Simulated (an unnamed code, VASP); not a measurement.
**One calculation of BaAg2As2, two programs**

```
Ba Ag As
1.0
    -2.26981    2.26981    5.59505
     2.26981   -2.26981    5.59505
     2.26981    2.26981   -5.59505
Ba Ag As
1 2 2
Direct
  0.00000 0.00000 0.00000
  0.75000 0.25000 0.50000
  0.25000 0.75000 0.50000
  0.38465 0.38465 0.00000
  0.61535 0.61535 0.00000
```

Alike in both runs: functional r2SCAN; k mesh 10 × 10 × 10; occupations fermi-dirac, width 0.1 eV; no spin polarisation.

The unnamed code relaxed the structure, and its values are those at the end. VASP's run is a single point on that final structure, the one shown.

|  | VASP | unnamed code |
| --- | --- | --- |
| version | VASP 6.6.1 | unnamed code |
| potentials or method | VASP PAW PBE potentials, release 64 (Ba_sv, Ag, As) | PAW plane waves |
| plane-wave cutoff (eV) | 520 | 500 |
| valence electrons in the cell | 42 | 78 |

VASP gave:

* pressure (GPa): 1.7
* rms of the force components (eV/Å): 0.021

**Question.** Which values does the unnamed code return?

**Answer.** Pressure (GPa): 1.4; rms of the force components (eV/Å): 0.001.

VASP's potentials were made for PBE, not for r2SCAN. VASP's potentials hold 42 valence electrons a cell and the unnamed code's 78, so a difference there can come from the potentials and not from the codes. The unnamed code's warnings: stress scf threshold loose.

Spin-orbit coupling is off throughout.

How long it took:

|  | unnamed code | VASP |
| --- | --- | --- |
| wall time | 134 s | not given |
| run on | 2 threads | 1 core |
| processor | Arm Neoverse V1 | Intel Xeon 6975P-C (Granite Rapids) |
| launch command | `dft run input.yaml --threads 2 --pin off --max-ram 5632MiB --backend cpu --events-out ev --progress --plain --runs-dir out` | `mpirun -np 1 vasp_std > vasp.out` |

Each run was timed once on a shared host, so it is rough. The unnamed code's time covers its whole relaxation, of 2 steps. The unnamed code was a development build.
